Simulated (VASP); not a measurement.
The system is PtSe2.

```
CELL_PARAMETERS angstrom
3.72865 0.00000 0.00000
-1.86433 3.22911 0.00000
0.00000 0.00000 5.27716
ATOMIC_POSITIONS crystal
Pt 0.00000 0.00000 0.00000
Se 0.33333 0.66667 0.24622
Se 0.66667 0.33333 0.75378
```

Base run:

- Program: VASP 6.6.1
- Functional: PBE
- Potentials or basis: VASP PAW PBE potentials, release 64 (Pt, Se)
- Cutoff: 500 eV
- k mesh: 6 × 6 × 4
- Occupations: fermi-dirac, width 0.02 eV
- Spin: no spin polarisation

Its results: band gap on the k mesh zero (bands 11 and 12 overlap by 0.15 eV); pressure 3.8 GPa; largest force 0.172 eV/Å.

**Question.** The run is repeated on the same cell with these changes: functional from PBE to r2SCAN; cutoff from 500 eV to 550 eV. What comes out?

**Answer.** Band gap on the k mesh zero (bands 11 and 12 overlap by 0.02 eV); pressure 1.4 GPa; largest force 0.009 eV/Å.

Caveats: spin-orbit coupling is left out, which moves the levels of the heavy elements; the cell stands under pressure (at least some runs); the PAW data sets were made with another functional, which shifts forces and pressure a little (at least some runs).

Wall-clock times with 3 atoms in the input: PBE single point, 31 s; r2SCAN single point, 63 s. They ran on one MPI rank of Intel Xeon 8481C. Launch command: `mpirun -np 1 vasp_std > vasp.out`. The times give a sense of scale, and aren't a controlled comparison. The hosts were shared with other jobs, which can slow a run.
